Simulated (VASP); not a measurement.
Wanted: the native input for a VASP 6.6.1 run.

```
Task                    : single point
Functional              : PBE
Potentials or basis     : VASP PAW PBE potentials, release 64 (Ba_sv, Zr_sv, O)
Cutoff                  : 520 eV
k mesh                  : 4 × 4 × 4
Occupations             : gaussian, width 0.01 eV
Spin                    : no spin polarisation
Dipole correction       : no
k mesh for the DOS      : 6 × 6 × 6
Occupations for the DOS : tetrahedron
Further INCAR settings  : ALGO = Normal; EDIFF = 1e-06; NBANDS = 28
```

Crystal: BaZrO3.

```
CELL_PARAMETERS angstrom
4.19134 0.00000 0.00000
0.00000 4.19134 0.00000
0.00000 0.00000 4.19134
ATOMIC_POSITIONS crystal
Ba 0.00000 0.00000 0.00000
Zr 0.50000 0.50000 0.50000
O 0.00000 0.50000 0.50000
O 0.50000 0.00000 0.50000
O 0.50000 0.50000 0.00000
```

One way to write it, as run:

POSCAR

```
BaZrO3
1.0
    4.1913400000      0.0000000000      0.0000000000
    0.0000000000      4.1913400000      0.0000000000
    0.0000000000      0.0000000000      4.1913400000
Ba Zr O
1 1 3
Direct
    0.0000000000      0.0000000000      0.0000000000
    0.5000000000      0.5000000000      0.5000000000
    0.0000000000      0.5000000000      0.5000000000
    0.5000000000      0.0000000000      0.5000000000
    0.5000000000      0.5000000000      0.0000000000
```

INCAR.step1

```
PREC = Accurate ; ENCUT = 520
EDIFF = 1E-6 ; ISMEAR = 0
SIGMA = 0.01 ; LREAL = False
LASPH = True ; NELM = 120
ALGO = Normal ; ISIF = 2
LWAVE = False ; LCHARG = True
LMAXMIX = 4 ; GGA = PE
NBANDS = 28 ; GGA_COMPAT = False
NEDOS = 2001 ; LORBIT = 11
```

KPOINTS.step1

```
Automatic mesh
0
Gamma
  4 4 4
```

INCAR.step2

```
PREC = Accurate ; ENCUT = 520
EDIFF = 1E-6 ; ISMEAR = -5
SIGMA = 0.01 ; LREAL = False
LASPH = True ; NELM = 120
ALGO = Normal ; ISIF = 2
LWAVE = False ; LCHARG = False
LMAXMIX = 4 ; GGA = PE
LORBIT = 10 ; NBANDS = 28
NEDOS = 1001 ; ICHARG = 11
GGA_COMPAT = False
```

KPOINTS.step2

```
Automatic mesh
0
Gamma
  6 6 6
```

Potentials or basis: VASP PAW PBE potentials, release 64 (Ba_sv, Zr_sv, O).

Run with:

```sh
$ cat potpaw_PBE.64/Ba_sv/POTCAR potpaw_PBE.64/Zr_sv/POTCAR potpaw_PBE.64/O/POTCAR > POTCAR
$ cp INCAR.step1 INCAR
$ cp KPOINTS.step1 KPOINTS
$ mpirun -np 1 vasp_std > vasp.out
$ cp INCAR.step2 INCAR
$ cp KPOINTS.step2 KPOINTS
$ mpirun -np 1 vasp_std > vasp.out
```

Results of the run:

The valence electrons inside the program's atomic spheres are Ba 7.91; Zr 9.72; O 5.05.

Run time: 30 s on 1 thread of Intel Xeon 8481C (shared host), peak memory 0.19 GiB.
